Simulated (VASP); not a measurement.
Runs of VASP 6.6.1 on Hf. The structure is that of space group P6/mmm (No. 191), or close to it. The cells are those of the table. This isn't the form of Hf at room conditions, which is hcp.

| cell | k mesh | gap on the mesh (eV) | pressure (GPa) |
| --- | --- | --- | --- |
| a = 4.973, b = 4.973, c = 3.089 Å, angles 90.0, 90.0, 120.0°, 3 atoms | 10 × 10 × 12 | none | -0.6 |
| a = 4.995, b = 4.995, c = 3.103 Å, angles 90.0, 90.0, 120.0°, 3 atoms | 10 × 10 × 12 | none | (b) |
| a = 4.759, b = 4.759, c = 2.968 Å, angles 90.0, 90.0, 120.0°, 3 atoms | 10 × 10 × 14 | none | 17.4 |
| a = 4.683, b = 4.683, c = 2.926 Å, angles 90.0, 90.0, 120.0°, 3 atoms | 10 × 10 × 14 | none | 25.9 |
| a = 4.979, b = 4.979, c = 3.092 Å, angles 90.0, 90.0, 120.0°, 3 atoms | 10 × 10 × 12 | none | (a) |

Alike in all rows: task single point; level r2SCAN; potentials or basis VASP PAW PBE potentials, release 64 (Hf_pv); no spin polarisation; cutoff (eV) 520; smearing gaussian 0.05 eV.

Task: Estimate the missing entries.

Result: (a) -1.0; (b) -2.0.

Caveats: the PAW data sets were made with another functional, which shifts forces and pressure a little; spin-orbit coupling is left out, which moves the levels of the heavy elements; the cell stands under pressure (at least some runs).

A k mesh can miss the band edges, and the runs leave out spin-orbit coupling on Hf.

A gap of «none» marks levels without a gap at the run's occupations.

Timing: 5 timed runs behind this (r2SCAN single point; inputs of 3 atoms) took 4.2 to 5.1 min of wall time each (median 5.1 min), on one MPI rank of AMD EPYC 9R45 (Zen 5). Launch command: `mpirun -np 1 vasp_std > vasp.out`. The hosts were shared, so the times are rough.
